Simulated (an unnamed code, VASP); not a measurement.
Ag in VASP and in the unnamed code

File POSCAR:

```
Ag
1.0
    2.9762881598      0.0000000000      0.0000000000
   -1.4881440799      2.5775411553      0.0000000000
    0.0000000000      0.0000000000      4.7478463288
Ag
2
Direct
    0.3333333333      0.6666666667      0.2500000000
    0.6666666667      0.3333333333      0.7500000000
```

The input INCAR.step1:

```
SYSTEM = Ag
  PREC = Accurate
  ENCUT = 520
  ISMEAR = 0
  SIGMA = 0.15
  LREAL = .False.
  LASPH = .True.
  NELM = 60
  NBANDS = 18
  GGA = PE
  ALGO = Normal
  EDIFF = 1E-4
  LWAVE = .True.
  LCHARG = .False.
```

Contents of INCAR.step2:

```
SYSTEM = Ag
  PREC = Accurate
  ENCUT = 520
  EDIFF = 1E-6
  ISMEAR = 0
  SIGMA = 0.15
  LREAL = .False.
  LASPH = .True.
  NELM = 60
  ALGO = Normal
  ISIF = 2
  LWAVE = .False.
  LCHARG = .True.
  METAGGA = R2SCAN
  LMIXTAU = .True.
  LELF = .True.
  LVHAR = .True.
  NBANDS = 18
  ISTART = 1
```

KPOINTS

```
regular mesh
0
Gamma
  24 24 14
  0 0 0
```

Input for the unnamed code:

```yaml
crystal:
  lattice:
    - [2.9762881598, 0.0, 0.0]
    - [-1.4881440799, 2.5775411553, 0.0]
    - [0.0, 0.0, 4.7478463288]
  atoms:
    - { symbol: Ag, position: [0.3333333333, 0.6666666667, 0.25] }
    - { symbol: Ag, position: [0.6666666667, 0.3333333333, 0.75] }
basis:
  ecutwfc: 500
kpoints:
  mp_grid: { grid: [24, 24, 14] }
hamiltonian:
  xc: r2scan
scf:
  occupations: { method: gaussian, width: 0.15 }
output:
  forces: true
  stress: true
  eigenvalues: true
```

Change from the starting cell: strain +0.025 along x and y, +0.000 along z, atoms carried along.

Alike in both runs: task single point; functional r2SCAN; k mesh 24 × 24 × 14; occupations gaussian, width 0.15 eV; no spin polarisation.

|  | VASP | unnamed code |
| --- | --- | --- |
| version | VASP 6.6.1 | unnamed code |
| potentials or method | VASP PAW PBE potentials, release 64 (Ag) | scalar-relativistic, plane waves, PAW |
| plane-wave cutoff (eV) | 520 | 500 |
| valence electrons in the cell | 22 | 38 |

```tsv
	VASP	unnamed code	unnamed code less VASP
gap on the k mesh at the Fermi level (eV)	none	none	-
pressure (GPa)	-4.3	-4.4	-0.07
traceless stress, the component that is largest in VASP (GPa)	1.49	1.47	-0.021
```

VASP's potentials were made for PBE, not for r2SCAN. A gap of «none» marks a metal or a gap that the smearing closes. With one functional, cell and mesh, what is left measures potentials, basis and numerics. VASP's potentials hold 22 valence electrons a cell and the unnamed code's 38, so a difference there can come from the potentials and not from the codes.

Time and hardware:

|  | VASP | unnamed code |
| --- | --- | --- |
| wall time | not given | 18 s |
| run on | 1 core | 2 threads |
| processor | Intel Xeon 8259CL | Arm Neoverse V1 |
| launch command | `mpirun -np 1 vasp_std > vasp.out` | `dft run input.yaml --threads 2 --pin off --max-ram 5120MiB --backend cpu --events-out ev --progress --plain --runs-dir out` |

Each time is that of a single run on a shared host, so it is rough. A time includes anything else that the run computed. The unnamed code was a development build.
